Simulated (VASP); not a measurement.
# DyO2 (P6/mmm) in VASP: single point with PBE

Aim: the single point of DyO2 with PBE.

Everything below comes from runs of VASP 6.6.1. Logs are shortened: lines on timing, memory, paths and dates and some standing lists are left out, and cuts for length are marked.

## 1. The cell of the first run

The structure is hexagonal, space group P6/mmm (No. 191). The conventional cell has a = 3.669 Å, b = 3.669 Å, c = 2.980 Å, α = 90.00°, β = 90.00°, γ = 120.00°. Within 3.4 Å of Dy (site symmetry 6/mmm) lie 12 O at 2.59 Å and 2 Dy at 2.98 Å. Within 2.8 Å of O (site symmetry -6m2) lie 3 O at 2.12 Å and 6 Dy at 2.59 Å.

## 2. Single point, PBE

Input file POSCAR:

```
DyO2
1.0
    3.6692381254      0.0000000000      0.0000000000
   -1.8346190627      3.1776534291      0.0000000000
    0.0000000000      0.0000000000      2.9801069117
Dy O
1 2
Direct
    0.0000000000      0.0000000000      0.0000000000
    0.3333333333      0.6666666667      0.5000000000
    0.6666666667      0.3333333333      0.5000000000
```

Input file INCAR.step1:

```
PREC = Accurate ; ENCUT = 520
EDIFF = 1E-6 ; ISMEAR = 0
SIGMA = 0.1 ; LREAL = False
LASPH = True ; NELM = 200
ALGO = Normal ; ISIF = 2
LWAVE = False ; LCHARG = True
LMAXMIX = 6 ; GGA = PE
NBANDS = 18 ; GGA_COMPAT = False
NEDOS = 2001 ; LORBIT = 11
```

Input file KPOINTS.step1:

```
regular mesh
0
Gamma
  12 12 16
```

Input file INCAR.step2:

```
PREC = Accurate ; ENCUT = 520
EDIFF = 1E-6 ; ISMEAR = -5
SIGMA = 0.1 ; LREAL = False
LASPH = True ; NELM = 200
ALGO = Normal ; ISIF = 2
LWAVE = False ; LCHARG = False
LMAXMIX = 6 ; GGA = PE
LORBIT = 10 ; NEDOS = 2001
ICHARG = 11 ; GGA_COMPAT = False
```

Input file KPOINTS.step2:

```
regular mesh
0
Gamma
  18 18 24
```

Potentials or basis: VASP PAW PBE potentials, release 64 (Dy_3, O), 4f in core.

Run with:

```sh
$ cat potpaw_PBE.64/Dy_3/POTCAR potpaw_PBE.64/O/POTCAR > POTCAR
$ cp INCAR.step1 INCAR
$ cp KPOINTS.step1 KPOINTS
$ mpirun -np 1 vasp_std > vasp.out
$ cp INCAR.step2 INCAR
$ cp KPOINTS.step2 KPOINTS
$ mpirun -np 1 vasp_std > vasp.out
```

OUTCAR:

```text
PREC = Accurate
   ENCUT = 520
   EDIFF = 1E-6
   ISMEAR = -5
   LREAL = False
   LASPH = True
   NELM = 200
   ISIF = 2
   GGA = PE
   LORBIT = 10
   ICHARG = 11

 ion  position               nearest neighbor table
   1  0.000  0.000  0.000-   2 2.59   3 2.59   2 2.59   3 2.59   2 2.59   2 2.59   3 2.59   3 2.59
                             3 2.59   3 2.59   2 2.59   2 2.59
   2  0.333  0.667  0.500-   1 2.59   1 2.59   1 2.59   1 2.59   1 2.59   1 2.59
   3  0.667  0.333  0.500-   1 2.59   1 2.59   1 2.59   1 2.59   1 2.59   1 2.59

  LATTYP: Found a hexagonal cell.
 ALAT       =     3.6692381254
 C/A-ratio  =     0.8121868382

  Lattice vectors:

 A1 = (   3.6692381254,   0.0000000000,   0.0000000000)
 A2 = (  -1.8346190627,   3.1776534291,   0.0000000000)
 A3 = (   0.0000000000,   0.0000000000,   2.9801069117)

Analysis of symmetry for initial positions (statically):
=====================================================================
 Subroutine PRICEL returns:
 Original cell was already a primitive cell.

 Routine SETGRP: Setting up the symmetry group for a
 hexagonal supercell.

 Subroutine GETGRP returns: Found 24 space group operations
 (whereof 24 operations were pure point group operations)
 out of a pool of 24 trial point group operations.

The static configuration has the point symmetry D_6h.

Analysis of symmetry for dynamics (positions and initial velocities):
=====================================================================
 Subroutine PRICEL returns:
 Original cell was already a primitive cell.

 Routine SETGRP: Setting up the symmetry group for a
 hexagonal supercell.

 Subroutine GETGRP returns: Found 24 space group operations
 (whereof 24 operations were pure point group operations)
 out of a pool of 24 trial point group operations.

The dynamic configuration has the point symmetry D_6h.

 Subroutine INISYM returns: Found 24 space group operations
 (whereof 24 operations are pure point group operations),
 and found     1 'primitive' translations

----------------------------------------------------------------------------------------

                                     Primitive cell

  volume of cell :      34.7468

  direct lattice vectors                    reciprocal lattice vectors
     3.669238125  0.000000000  0.000000000     0.272536141  0.157348815  0.000000000
    -1.834619063  3.177653429  0.000000000     0.000000000  0.314697629  0.000000000
     0.000000000  0.000000000  2.980106912     0.000000000  0.000000000  0.335558431

  length of vectors
     3.669238125  3.669238125  2.980106912     0.314697629  0.314697629  0.335558431

  position of ions in fractional coordinates (direct lattice)
     0.000000000  0.000000000  0.000000000
     0.333333333  0.666666667  0.500000000
     0.666666667  0.333333333  0.500000000

  ion indices of the primitive-cell ions
   primitive index   ion index
                 1           1
                 2           2
                 3           3

----------------------------------------------------------------------------------------

 KPOINTS: regular mesh

Automatic generation of k-mesh.
 Grid dimensions read from file:
 generate k-points for:   18   18   24

 Generating k-lattice:

  Cartesian coordinates                     Fractional coordinates (reciprocal lattice)
     0.015140897  0.008741601  0.000000000     0.055555556 -0.000000000  0.000000000
     0.000000000  0.017483202  0.000000000     0.000000000  0.055555556  0.000000000
     0.000000000  0.000000000  0.013981601     0.000000000  0.000000000  0.041666667

  Length of vectors
     0.017483202  0.017483202  0.013981601

  Shift w.r.t. Gamma in fractional coordinates (k-lattice)
     0.000000000  0.000000000  0.000000000

 TETIRR: Found   7908 inequivalent tetrahedra from    46656

 Subroutine IBZKPT returns following result:
 ===========================================

 Found    481 irreducible k-points:

 Following reciprocal coordinates:
            Coordinates               Weight
  0.000000  0.000000  0.000000      1.000000
  0.055556  0.000000  0.000000      6.000000
  0.111111  0.000000  0.000000      6.000000
  0.166667  0.000000  0.000000      6.000000
  0.222222  0.000000  0.000000      6.000000
  0.277778  0.000000  0.000000      6.000000
[... 16 lines left out ...]
  0.333333  0.111111  0.000000     12.000000
  0.388889  0.111111  0.000000     12.000000
 [... further k-points ...]
   k-points           NKPTS =    481   k-points in BZ     NKDIM =    481   number of bands    NBANDS=     14
   number of dos      NEDOS =   2001   number of ions     NIONS =      3
   total plane-waves  NPLWV =  18816
   dimension x,y,z NGX =    28 NGY =   28 NGZ =   24
   dimension x,y,z NGXF=    56 NGYF=   56 NGZF=   48
   ions per type =               1   2
   NGX,Y,Z   is equivalent  to a cutoff of  12.69, 12.69, 13.39 a.u.
   NGXF,Y,Z  is equivalent  to a cutoff of  25.37, 25.37, 26.78 a.u.
 SYSTEM =  unknown system
   PREC   = accura    normal or accurate (medium, high low for compatibility)
   ISTART =      0    job   : 0-new  1-cont  2-samecut
   ICHARG =     11    charge: 1-file 2-atom 10-const
   ISPIN  =      1    spin polarized calculation?
   LNONCOLLINEAR =      F non collinear calculations
   LSORBIT =      F    spin-orbit coupling
   LASPH  =      T    aspherical Exc in radial PAW
   ENCUT  =  520.0 eV  38.22 Ry    6.18 a.u.   6.82  6.82  5.54*2*pi/ulx,y,z
   NELM   =    200;   NELMIN=  2; NELMDL=  0     # of ELM steps
   EDIFF  = 0.1E-05   stopping-criterion for ELM
   LREAL  =      F    real-space projection
   EDIFFG = 0.1E-04   stopping-criterion for IOM
   NSW    =      0    number of steps for IOM
   IBRION =     -1    ionic relax: 0-MD 1-quasi-New 2-CG
   NFREE  =      0    steps in history (QN), initial steepest desc. (CG)
   ISIF   =      2    stress and relaxation
   ISYM   =      2    0-nonsym 1-usesym 2-fastsym
   POTIM  = 0.5000    time-step for ionic-motion
   TEBEG  =    0.0;   TEEND  =   0.0 temperature during run
   PSTRESS=    0.0 pullay stress
   NELECT =      21.0000    total number of electrons
   NUPDOWN=      -1.0000    fix difference up-down
   EMIN   =  10.00;   EMAX   =-10.00  energy-range for DOS
   EFERMI =   0.00;   METHOD = LEGACY
   ISMEAR =    -5;   SIGMA  =   0.10  broadening in eV -4-tet -1-fermi 0-gaus
   EFERMI_NEDOS =   21; number of points for ismear=-14 and -15
   IALGO  =     38    algorithm
   IMIX   =      4    mixing-type and parameters
     AMIX     =   0.40;   BMIX     =  1.00
     AMIX_MAG =   1.60;   BMIX_MAG =  1.00
  volume/ion in A,a.u.               =      11.58        78.16
  Fermi-wavevector in a.u.,A,eV,Ry     =   1.384129  2.615624 26.066212  1.915813
  Thomas-Fermi vector in A             =   2.508662
   LORBIT       =     10    0 simple, 1 ext, 2 COOP (PROOUT), +10 PAW based schemes
   GGA     = PE    functional components
   LHFCALC =     F    Hartree Fock is set to
   AEXX    =    0.0000 exact exchange contribution
   IVDW    =     0    specifies the selected vdW correction
   LEPSILON=     F    determine dielectric tensor
   LRPA    =     F    only Hartree local field effects (RPA)
 non-spin polarized calculation
 Fermi weights with tetrahedron method with Bloechl corrections
  energy-cutoff  :      520.00
  volume of cell :       34.75
 maximum number of plane-waves:       963
 NGX is ok and might be reduce to    28

 number of electron      21.0000000 magnetization

 Free energy of the ion-electron system (eV)
  ---------------------------------------------------
  ext. energy  EPLUGINS =         0.00000000
  ---------------------------------------------------
  free energy    TOTEN  =       -20.13901699 eV

  energy without entropy =      -20.13901699  energy(sigma->0) =      -20.13901699

 E-fermi :   4.9289     XC(G=0): -11.9131

 val. band max:        4.9360512081   @ k =   0.2222   0.1667   0.1250
 cond. band min:       4.9220327546   @ k =   0.4444   0.0000   0.2083
 fundamental gap:     -0.0140184534
 Fermi energy:         4.9288737881

 k-point     1 :       0.0000    0.0000    0.0000
  band No.  band energies     occupation
      1     -17.9649      2.00000
      2     -17.9649      2.00000
      3     -17.6131      2.00000
      4     -14.7061      2.00000
      5     -10.6479      2.00000
      6      -0.5059      2.00000
      7      -0.5059      2.00000
      8       1.9626      2.00000
      9       4.2254      2.00000
     10       4.2305      2.00000
     11       4.2305      2.00000
     12       4.6088      2.00000
     13       8.9594      0.00000
     14      10.7625      0.00000

 k-point     2 :       0.0556    0.0000    0.0000
  band No.  band energies     occupation
      1     -17.9979      2.00000
      2     -17.9684      2.00000
      3     -17.6114      2.00000
      4     -14.6520      2.00000
      5     -10.6908      2.00000
      6      -0.4948      2.00000
      7      -0.4372      2.00000
      8       1.9544      2.00000
      9       3.9902      2.00000
     10       4.2047      2.00000
     11       4.2416      2.00000
     12       4.7928      1.90223
     13       9.0801      0.00000
     14      10.7097      0.00000

 k-point     3 :       0.1111    0.0000    0.0000
  band No.  band energies     occupation
      1     -18.0881      2.00000
      2     -17.9785      2.00000
      3     -17.6067      2.00000
      4     -14.4996      2.00000
      5     -10.8133      2.00000
      6      -0.4634      2.00000
      7      -0.2488      2.00000
      8       1.9326      2.00000
      9       3.5923      2.00000
     10       4.1426      2.00000
     11       4.2751      2.00000
     12       5.0648     -0.03175
     13       9.3895      0.00000
     14      10.5754      0.00000

 k-point     4 :       0.1667    0.0000    0.0000
  band No.  band energies     occupation
      1     -18.2148      2.00000
      2     -17.9939      2.00000
      3     -17.5994      2.00000
      4     -14.2720      2.00000
      5     -10.9980      2.00000
      6      -0.4170      2.00000
      7       0.0033      2.00000
      8       1.9037      2.00000
      9       3.2117      2.00000
     10       4.0406      2.00000
     11       4.3311      2.00000
     12       5.3491      0.00000
     13       9.7120      0.00000
     14      10.4818      0.00000

 k-point     5 :       0.2222    0.0000    0.0000
  band No.  band energies     occupation
      1     -18.3555      2.00000
      2     -18.0128      2.00000
      3     -17.5905      2.00000
      4     -13.9961      2.00000
      5     -11.2238      2.00000
      6      -0.3629      2.00000
      7       0.2210      2.00000
      8       1.8762      2.00000
      9       2.9692      2.00000
     10       3.9048      2.00000
     11       4.4077      2.00000
[... 276 lines left out ...]
 k-point    22 :       0.2778    0.1111    0.0000
  band No.  band energies     occupation
      1     -18.6001      2.00000
      2     -18.1026      2.00000
      3     -17.5697      2.00000
      4     -13.3129      2.00000
      5     -11.7650      2.00000
      6      -0.7814      2.00000
      7       0.8892      2.00000
      8       1.8801      2.00000
      9       3.0080      2.00000
     10       3.4905      2.00000
     11       4.7994      1.99338
     12       6.0968      0.00000
     13       9.3102      0.00000
     14      10.9312      0.00000

 k-point    23 :       0.3333    0.1111    0.0000
  band No.  band energies     occupation
      1     -18.6751      2.00000
      2     -18.1272      2.00000
      3     -17.5628      2.00000
      4     -13.0323      2.00000
      5     -11.9957      2.00000
      6      -0.9081      2.00000
      7       0.9021      2.00000
      8       1.9023      2.00000
      9       3.3325      2.00000
     10       3.3374      2.00000
     11       4.9591      0.70817
     12       6.1270      0.00000
     13       9.0869      0.00000
     14      11.1732      0.00000

 k-point    24 :       0.3889    0.1111    0.0000
  band No.  band energies     occupation
      1     -18.7220      2.00000
      2     -18.1433      2.00000
      3     -17.5583      2.00000
      4     -12.7757      2.00000
      5     -12.2180      2.00000
      6      -1.0013      2.00000
      7       0.8903      2.00000
      8       1.9258      2.00000
      9       3.2199      2.00000
     10       3.6293      2.00000
     11       5.1001     -0.10577
     12       6.0572      0.00000
     13       8.9526      0.00000
     14      11.3092      0.00000

 [... further k-points ...]
[... 5 lines left out ...]
  --------------------------------------------------------------------------------------
  -------------------------------------------------------------------------------------
  Total       -0.0804127     -0.0804127      0.0179729      0.0000000     -0.0000000      0.0000000
  in kB       -3.7078405     -3.7078405      0.8287335      0.0000000     -0.0000000      0.0000000
  external PRESSURE =      -2.1956491 kB  Pullay stress =       0.0000000 kB

 VOLUME and BASIS-vectors are now :
 -----------------------------------------------------------------------------
  energy-cutoff  :      520.00
  volume of cell :       34.75
      direct lattice vectors                 reciprocal lattice vectors
     3.669238125  0.000000000  0.000000000     0.272536141  0.157348815  0.000000000
    -1.834619063  3.177653429  0.000000000     0.000000000  0.314697629  0.000000000
     0.000000000  0.000000000  2.980106912     0.000000000  0.000000000  0.335558431

 POSITION                                       TOTAL-FORCE (eV/Angst)
 -----------------------------------------------------------------------------------
      0.00000      0.00000      0.00000         0.000000      0.000000      0.000000
     -0.00000      2.11844      1.49005        -0.000000      0.000000      0.000000
      1.83462      1.05922      1.49005         0.000000     -0.000000      0.000000
 -----------------------------------------------------------------------------------
    total drift:                               -0.000000      0.000000     -0.000000

  FREE ENERGIE OF THE ION-ELECTRON SYSTEM (eV)
  ---------------------------------------------------
  free  energy   TOTEN  =       -20.1390169919 eV

  energy  without entropy=      -20.1390169919  energy(sigma->0) =      -20.13901699

 total charge

# of ion       s       p       d       tot
------------------------------------------
    1        0.258   6.566   1.102   7.925
    2        1.601   3.303   0.000   4.904
    3        1.601   3.303   0.000   4.904
--------------------------------------------------
tot          3.460  13.172   1.102  17.733
```

Wall time 1.8 min (1 thread of Intel Xeon 6975P-C (Granite Rapids), shared host); peak memory 0.35 GiB.

What came out:

* Valence electrons inside the program's atomic spheres: Dy 7.92; O 4.90

Levels at points of the mesh, in eV from the Fermi level:
```csv
k point,band 9,band 10,band 11,band 12,band 13,band 14
"(0.00, 0.00, 0.00)",-0.70,-0.70,-0.70,-0.32,4.03,5.83
"(0.50, 0.00, 0.00)",-1.61,-0.76,-0.17,1.02,3.98,6.16
"(0.00, 0.00, 0.50)",-2.47,-2.47,-2.15,3.13,3.13,6.28
"(0.50, 0.00, 0.50)",-3.44,-1.08,0.46,5.05,5.82,6.10
```

Caveat: spin-orbit coupling is left out, which moves the levels of the heavy elements; the 4f electrons are frozen in the core, so they carry no moment and show no levels; an odd number of electrons without spin polarisation forces a metal; a magnetic or distorted state may lie lower; the run has no spin polarisation; tetrahedron occupations give inexact forces and stress in metals. Spin polarisation is off, so any magnetic state and its effect on volume and gap are missing.
